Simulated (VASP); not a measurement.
# PrBe3Si (Cmmm) in VASP: single point with PBE

Aim: the single point of PrBe3Si with PBE.

Program: VASP 6.6.1. These are calculated values, not measurements. Logs are shortened: lines on timing, memory, paths and dates and some standing lists are left out, and cuts for length are marked.

**1. The cell of the first run**

The structure is orthorhombic, space group Cmmm (No. 65). Conventional cell: a = 5.954 Å, b = 6.036 Å, c = 5.607 Å, α = 90.00°, β = 90.00°, γ = 90.00°. Within 3.7 Å of Pr (site symmetry mmm) lie 2 Si at 2.80 Å and 12 Be at 2.98 to 3.51 Å. Within 3.9 Å of Be (site symmetry mmm) lie 4 Pr at 2.98 to 3.02 Å and 8 Be at 3.51 Å. Within 2.8 Å of Be (site symmetry 2/m) lie 2 Si at 2.12 Å. Si (site symmetry mmm) has 4 Be at 2.12 Å within 2.8 Å.

**2. Single point, PBE**

Contents of INCAR:

```
SYSTEM = PrBe3Si
ALGO = Normal
EDIFF = 1E-6
ENCUT = 600
GGA = PE
GGA_COMPAT = .False.
ISIF = 2
ISMEAR = 0
LASPH = .True.
LCHARG = .True.
LELF = .True.
LMAXMIX = 6
LREAL = .False.
LVHAR = .True.
LWAVE = .False.
NBANDS = 20
NELM = 200
PREC = Accurate
SIGMA = 0.2
```

Contents of KPOINTS:

```
k-points
0
Gamma
  5 5 3
  0 0 0
```

Contents of POSCAR:

```
PrBe3Si
1.0
    2.9769685815     -3.0180294365      0.0000000000
    2.9769685815      3.0180294365      0.0000000000
    0.0000000000      0.0000000000      5.6073881725
Pr Be Si
1 3 1
Direct
    0.0000000000      0.0000000000      0.0000000000
    0.5000000000      0.5000000000      0.0000000000
    0.0000000000      0.5000000000      0.5000000000
    0.5000000000      0.0000000000      0.5000000000
    0.0000000000      0.0000000000      0.5000000000
```

Potentials or basis: VASP PAW PBE potentials, release 64 (Pr, Be, Si).

On the command line:

```sh
$ cat potpaw_PBE.64/Pr/POTCAR potpaw_PBE.64/Be/POTCAR potpaw_PBE.64/Si/POTCAR > POTCAR
$ mpirun -np 1 vasp_std > vasp.out
```

OUTCAR:

```text
SYSTEM = PrBe3Si
   EDIFF = 1E-6
   ENCUT = 600
   GGA = PE
   ISIF = 2
   ISMEAR = 0
   LASPH = .True.
   LREAL = .False.
   NELM = 200
   PREC = Accurate

 ion  position               nearest neighbor table
   1  0.000  0.000  0.000-   5 2.80   5 2.80
   2  0.500  0.500  0.000-
   3  0.000  0.500  0.500-   5 2.12   5 2.12
   4  0.500  0.000  0.500-   5 2.12   5 2.12
   5  0.000  0.000  0.500-   3 2.12   4 2.12   3 2.12   4 2.12   1 2.80   1 2.80

  LATTYP: Found a base centered orthorhombic cell.
 ALAT       =     5.9539371630
 B/A-ratio  =     1.0137928412
 C/A-ratio  =     0.9417949869

  Lattice vectors:

 A1 = (   2.9769685815,  -3.0180294365,   0.0000000000)
 A2 = (   2.9769685815,   3.0180294365,   0.0000000000)
 A3 = (   0.0000000000,   0.0000000000,   5.6073881725)

Analysis of symmetry for initial positions (statically):
=====================================================================
 Subroutine PRICEL returns:
 Original cell was already a primitive cell.

 Routine SETGRP: Setting up the symmetry group for a
 base centered orthorhombic supercell.

 Subroutine GETGRP returns: Found  8 space group operations
 (whereof  8 operations were pure point group operations)
 out of a pool of  8 trial point group operations.

The static configuration has the point symmetry D_2h.

Analysis of symmetry for dynamics (positions and initial velocities):
=====================================================================
 Subroutine PRICEL returns:
 Original cell was already a primitive cell.

 Routine SETGRP: Setting up the symmetry group for a
 base centered orthorhombic supercell.

 Subroutine GETGRP returns: Found  8 space group operations
 (whereof  8 operations were pure point group operations)
 out of a pool of  8 trial point group operations.

The dynamic configuration has the point symmetry D_2h.

 Subroutine INISYM returns: Found  8 space group operations
 (whereof  8 operations are pure point group operations),
 and found     1 'primitive' translations

----------------------------------------------------------------------------------------

                                     Primitive cell

  volume of cell :     100.7600

  direct lattice vectors                    reciprocal lattice vectors
     2.976968581 -3.018029436  0.000000000     0.167956089 -0.165671015  0.000000000
     2.976968581  3.018029436  0.000000000     0.167956089  0.165671015  0.000000000
     0.000000000  0.000000000  5.607388173     0.000000000  0.000000000  0.178336147

  length of vectors
     4.239203182  4.239203182  5.607388173     0.235915521  0.235915521  0.178336147

  position of ions in fractional coordinates (direct lattice)
     0.000000000  0.000000000  0.000000000
     0.500000000  0.500000000  0.000000000
     0.000000000  0.500000000  0.500000000
     0.500000000  0.000000000  0.500000000
     0.000000000  0.000000000  0.500000000

  ion indices of the primitive-cell ions
   primitive index   ion index
                 1           1
                 2           2
                 3           3
                 4           4
                 5           5

----------------------------------------------------------------------------------------

 KPOINTS: k-points

Automatic generation of k-mesh.
 Grid dimensions read from file:
 generate k-points for:    5    5    3

 Generating k-lattice:

  Cartesian coordinates                     Fractional coordinates (reciprocal lattice)
     0.033591218 -0.033134203  0.000000000     0.200000000  0.000000000  0.000000000
     0.033591218  0.033134203  0.000000000     0.000000000  0.200000000  0.000000000
     0.000000000  0.000000000  0.059445382     0.000000000  0.000000000  0.333333333

  Length of vectors
     0.047183104  0.047183104  0.059445382

  Shift w.r.t. Gamma in fractional coordinates (k-lattice)
     0.000000000  0.000000000  0.000000000

 Subroutine IBZKPT returns following result:
 ===========================================

 Found     18 irreducible k-points:

 Following reciprocal coordinates:
            Coordinates               Weight
  0.000000  0.000000  0.000000      1.000000
  0.200000  0.000000  0.000000      4.000000
  0.400000  0.000000  0.000000      4.000000
  0.200000  0.200000  0.000000      2.000000
  0.400000  0.200000  0.000000      4.000000
 -0.400000  0.200000  0.000000      4.000000
[... 10 lines left out ...]
  0.400000  0.400000  0.333333      4.000000
 -0.400000  0.400000  0.333333      4.000000
   k-points           NKPTS =     18   k-points in BZ     NKDIM =     18   number of bands    NBANDS=     20
   number of dos      NEDOS =    301   number of ions     NIONS =      5
   total plane-waves  NPLWV =  62208
   dimension x,y,z NGX =    36 NGY =   36 NGZ =   48
   dimension x,y,z NGXF=    72 NGYF=   72 NGZF=   96
   ions per type =               1   3   1
   NGX,Y,Z   is equivalent  to a cutoff of  14.12, 14.12, 14.23 a.u.
   NGXF,Y,Z  is equivalent  to a cutoff of  28.24, 28.24, 28.46 a.u.
 SYSTEM =  PrBe3Si
   PREC   = accura    normal or accurate (medium, high low for compatibility)
   ISTART =      0    job   : 0-new  1-cont  2-samecut
   ICHARG =      2    charge: 1-file 2-atom 10-const
   ISPIN  =      1    spin polarized calculation?
   LNONCOLLINEAR =      F non collinear calculations
   LSORBIT =      F    spin-orbit coupling
   LASPH  =      T    aspherical Exc in radial PAW
   ENCUT  =  600.0 eV  44.10 Ry    6.64 a.u.   8.47  8.47 11.20*2*pi/ulx,y,z
   NELM   =    200;   NELMIN=  2; NELMDL= -5     # of ELM steps
   EDIFF  = 0.1E-05   stopping-criterion for ELM
   LREAL  =      F    real-space projection
   EDIFFG = 0.1E-04   stopping-criterion for IOM
   NSW    =      0    number of steps for IOM
   IBRION =     -1    ionic relax: 0-MD 1-quasi-New 2-CG
   NFREE  =      0    steps in history (QN), initial steepest desc. (CG)
   ISIF   =      2    stress and relaxation
   ISYM   =      2    0-nonsym 1-usesym 2-fastsym
   POTIM  = 0.5000    time-step for ionic-motion
   TEBEG  =    0.0;   TEEND  =   0.0 temperature during run
   PSTRESS=    0.0 pullay stress
   NELECT =      23.0000    total number of electrons
   NUPDOWN=      -1.0000    fix difference up-down
   EMIN   =  10.00;   EMAX   =-10.00  energy-range for DOS
   EFERMI =   0.00;   METHOD = LEGACY
   ISMEAR =     0;   SIGMA  =   0.20  broadening in eV -4-tet -1-fermi 0-gaus
   EFERMI_NEDOS =   21; number of points for ismear=-14 and -15
   IALGO  =     38    algorithm
   IMIX   =      4    mixing-type and parameters
     AMIX     =   0.40;   BMIX     =  1.00
     AMIX_MAG =   1.60;   BMIX_MAG =  1.00
  volume/ion in A,a.u.               =      20.15       135.99
  Fermi-wavevector in a.u.,A,eV,Ry     =   1.000510  1.890689 13.619701  1.001020
  Thomas-Fermi vector in A             =   2.132871
   LORBIT       =      0    0 simple, 1 ext, 2 COOP (PROOUT), +10 PAW based schemes
   GGA     = PE    functional components
   LHFCALC =     F    Hartree Fock is set to
   AEXX    =    0.0000 exact exchange contribution
   IVDW    =     0    specifies the selected vdW correction
   LEPSILON=     F    determine dielectric tensor
   LRPA    =     F    only Hartree local field effects (RPA)
 non-spin polarized calculation
 Gauss-broadening in eV      SIGMA  =   0.20
  energy-cutoff  :      600.00
  volume of cell :      100.76
 maximum number of plane-waves:      3388
 NGX is ok and might be reduce to    36
   NGX = 17   NGY = 17   NGZ = 23

 number of electron      22.9999998 magnetization

 Free energy of the ion-electron system (eV)
  ---------------------------------------------------
  ext. energy  EPLUGINS =         0.00000000
  ---------------------------------------------------
  free energy    TOTEN  =       -18.10487021 eV

  energy without entropy =      -17.76797267  energy(sigma->0) =      -17.93642144

 E-fermi :   4.0047     XC(G=0):  -9.1266

 val. band max:        3.9881668349   @ k =   0.4000   0.0000   0.3333
 cond. band min:       4.0055553012   @ k =   0.0000   0.0000   0.0000
 fundamental gap:      0.0173884663
 Fermi energy:         4.0046718164

 k-point     1 :       0.0000    0.0000    0.0000
  band No.  band energies     occupation
      1     -31.5692      2.00000
      2     -13.7594      2.00000
      3     -13.5045      2.00000
      4     -13.4894      2.00000
      5      -5.2638      2.00000
      6       0.5501      2.00000
[... 12 lines left out ...]
     19       6.2184      0.00000
     20       6.2494      0.00000

 k-point     2 :       0.2000    0.0000    0.0000
  band No.  band energies     occupation
      1     -31.5662      2.00000
      2     -13.7514      2.00000
      3     -13.5665      2.00000
      4     -13.4879      2.00000
      5      -5.1159      2.00000
      6      -0.0974      2.00000
[... 12 lines left out ...]
     19       5.5004      0.00000
     20       6.3091      0.00000

 k-point     3 :       0.4000    0.0000    0.0000
  band No.  band energies     occupation
      1     -31.5613      2.00000
      2     -13.7384      2.00000
      3     -13.6744      2.00000
      4     -13.4748      2.00000
      5      -4.8327      2.00000
      6      -0.9964      2.00000
[... 12 lines left out ...]
     19       4.6666      0.00000
     20       6.3267      0.00000

 k-point     4 :       0.2000    0.2000    0.0000
  band No.  band energies     occupation
      1     -31.5632      2.00000
      2     -13.7436      2.00000
      3     -13.5650      2.00000
      4     -13.5495      2.00000
      5      -4.9754      2.00000
      6      -0.1131      2.00000
[... 12 lines left out ...]
     19       4.9186      0.00000
     20       5.6828      0.00000

 k-point     5 :       0.4000    0.2000    0.0000
  band No.  band energies     occupation
      1     -31.5583      2.00000
      2     -13.7310      2.00000
      3     -13.6656      2.00000
      4     -13.5429      2.00000
      5      -4.7157      2.00000
      6      -0.7935      2.00000
[... 12 lines left out ...]
     19       4.9809      0.00000
     20       5.8758      0.00000

 k-point     6 :      -0.4000    0.2000    0.0000
  band No.  band energies     occupation
      1     -31.5583      2.00000
      2     -13.7310      2.00000
      3     -13.6654      2.00000
      4     -13.5429      2.00000
      5      -4.7198      2.00000
      6      -0.7912      2.00000
[... 12 lines left out ...]
     19       5.0163      0.00000
     20       5.9102      0.00000

 k-point     7 :      -0.2000    0.2000    0.0000
  band No.  band energies     occupation
      1     -31.5631      2.00000
      2     -13.7437      2.00000
      3     -13.5626      2.00000
      4     -13.5517      2.00000
      5      -4.9807      2.00000
      6      -0.1327      2.00000
[... 12 lines left out ...]
     19       4.9356      0.00000
     20       5.7339      0.00000
[... 139 lines left out ...]
 k-point    14 :       0.4000    0.2000    0.3333
  band No.  band energies     occupation
      1     -31.5578      2.00000
      2     -13.7734      2.00000
      3     -13.6637      2.00000
      4     -13.5414      2.00000
      5      -4.2627      2.00000
      6      -0.8920      2.00000
[... 12 lines left out ...]
     19       4.9079      0.00000
     20       5.8784      0.00000

 k-point    15 :      -0.4000    0.2000    0.3333
  band No.  band energies     occupation
      1     -31.5578      2.00000
      2     -13.7735      2.00000
      3     -13.6636      2.00000
      4     -13.5415      2.00000
      5      -4.2671      2.00000
      6      -0.8860      2.00000
[... 12 lines left out ...]
     19       4.8785      0.00000
     20       5.9049      0.00000

 k-point    16 :      -0.2000    0.2000    0.3333
  band No.  band energies     occupation
      1     -31.5627      2.00000
      2     -13.7872      2.00000
      3     -13.5611      2.00000
      4     -13.5500      2.00000
      5      -4.5304      2.00000
      6      -0.0782      2.00000
[... 12 lines left out ...]
     19       5.5916      0.00000
     20       6.1222      0.00000

 k-point    17 :       0.4000    0.4000    0.3333
  band No.  band energies     occupation
      1     -31.5529      2.00000
      2     -13.7605      2.00000
      3     -13.6543      2.00000
      4     -13.6435      2.00000
      5      -4.0528      2.00000
      6      -0.4122      2.00000
[... 12 lines left out ...]
     19       4.4009      0.00508
     20       6.3131      0.00000

 k-point    18 :      -0.4000    0.4000    0.3333
  band No.  band energies     occupation
      1     -31.5529      2.00000
      2     -13.7606      2.00000
      3     -13.6535      2.00000
      4     -13.6443      2.00000
      5      -4.0560      2.00000
      6      -0.4759      2.00000
[... 12 lines left out ...]
     19       4.4000      0.00518
     20       6.2901      0.00000

------------------------ aborting loop because EDIFF is reached ----------------------------------------

  FORCE on cell =-STRESS in cart. coord.  units (eV):
  Direction    XX          YY          ZZ          XY          YZ          ZX
  --------------------------------------------------------------------------------------
  -------------------------------------------------------------------------------------
  Total       -0.6702699     -0.7991985     -1.9651840      0.0000000      0.0000000      0.0000000
  in kB      -10.6579076    -12.7079911    -31.2482324      0.0000000      0.0000000      0.0000000
  external PRESSURE =     -18.2047104 kB  Pullay stress =       0.0000000 kB

 VOLUME and BASIS-vectors are now :
 -----------------------------------------------------------------------------
  energy-cutoff  :      600.00
  volume of cell :      100.76
      direct lattice vectors                 reciprocal lattice vectors
     2.976968581 -3.018029436  0.000000000     0.167956089 -0.165671015  0.000000000
     2.976968581  3.018029436  0.000000000     0.167956089  0.165671015  0.000000000
     0.000000000  0.000000000  5.607388173     0.000000000  0.000000000  0.178336147

 POSITION                                       TOTAL-FORCE (eV/Angst)
 -----------------------------------------------------------------------------------
      0.00000      0.00000      0.00000         0.000000      0.000000      0.000000
      2.97697      0.00000      0.00000        -0.000000      0.000000      0.000000
      1.48848      1.50901      2.80369         0.000000     -0.000000      0.000000
      1.48848     -1.50901      2.80369         0.000000     -0.000000      0.000000
      0.00000      0.00000      2.80369         0.000000     -0.000000      0.000000
 -----------------------------------------------------------------------------------
    total drift:                               -0.000000     -0.000000     -0.000000

  FREE ENERGIE OF THE ION-ELECTRON SYSTEM (eV)
  ---------------------------------------------------
  free  energy   TOTEN  =       -18.1048702122 eV

  energy  without entropy=      -17.7679726747  energy(sigma->0) =      -17.93642144
```

Run time: 2.6 min. Hardware: 1 thread of Intel Xeon 8259CL, shared host; peak memory 0.27 GiB.

Results:

```yaml
Free_energy: -18.1049 eV
Pressure: -1.8 GPa
```

Stress tensor (GPa, compression positive):
```
-1.07  0.00  0.00
 0.00 -1.27  0.00
 0.00  0.00 -3.12
```

Caveat: the k points lie up to 0.37 Å⁻¹ apart; spin-orbit coupling is left out, which moves the levels of the heavy elements; without U or exact exchange the f levels are misplaced, which can close gaps and shift moments and volumes. Spin polarisation is off, so any magnetic state and its effect on volume and gap are missing.
